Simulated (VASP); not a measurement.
Wanted: the native input for a VASP 6.6.1 run.

```
Task                   : single point
Functional             : PBEsol
Potentials or basis    : VASP PAW PBE potentials, release 64 (Ac, Cu, Si)
Cutoff                 : 520 eV
k mesh                 : 8 × 8 × 8
Occupations            : gaussian, width 0.05 eV
Spin                   : no spin polarisation
Dipole correction      : no
Further INCAR settings : ALGO = Normal; EDIFF = 1e-07; NBANDS = 20
```

The structure of AcCuSi lies in POSCAR:

```
AcCuSi
1.0
    4.1994368231      0.0000000000      0.0000000000
   -2.0997184116      3.6368189704      0.0000000000
    0.0000000000      0.0000000000      4.3949794239
Ac Cu Si
1 1 1
Direct
    0.0000000000      0.0000000000      0.0000000000
    0.6666666667      0.3333333333      0.5000000000
    0.3333333333      0.6666666667      0.5000000000
```

These files were run (other wordings do the same):

INCAR

```
SYSTEM = AcCuSi
PREC     = Accurate       ! precision mode
ENCUT    = 520            ! plane-wave cutoff, eV
EDIFF    = 1E-7           ! SCF threshold, eV
ISMEAR   = 0              ! smearing method
SIGMA    = 0.05           ! smearing width, eV
LREAL    = .FALSE.        ! projectors in reciprocal space
LASPH    = .TRUE.         ! aspherical terms in the spheres
NELM     = 100            ! most SCF steps
ALGO     = Normal         ! electronic algorithm
ISIF     = 2              ! what is computed and relaxed
LWAVE    = .FALSE.        ! write WAVECAR
LCHARG   = .TRUE.         ! write CHGCAR
GGA      = PS             ! functional
LELF     = .TRUE.         ! ELF
LVHAR    = .TRUE.       
NBANDS   = 20             ! bands
```

KPOINTS

```
Automatic mesh
0
G
  8 8 8
  0 0 0
```

Potentials or basis: VASP PAW PBE potentials, release 64 (Ac, Cu, Si).

Run with:

```sh
$ cat potpaw_PBE.64/Ac/POTCAR potpaw_PBE.64/Cu/POTCAR potpaw_PBE.64/Si/POTCAR > POTCAR
$ mpirun -np 1 vasp_std > vasp.out
```

Results of the run:

```
Pressure               : 0.1 GPa
Band gap on the k mesh : zero (bands 13 and 14 overlap by 1.17 eV)
```

Caveat: the PAW data sets were made with another functional, which shifts forces and pressure a little; spin-orbit coupling is left out, which moves the levels of the heavy elements.

Wall time 76 s on 1 thread of Intel(R) Xeon(R) Platinum 8259CL CPU @ 2.50GHz (Skylake/Cascade Lake) (shared host), peak memory 0.25 GiB.
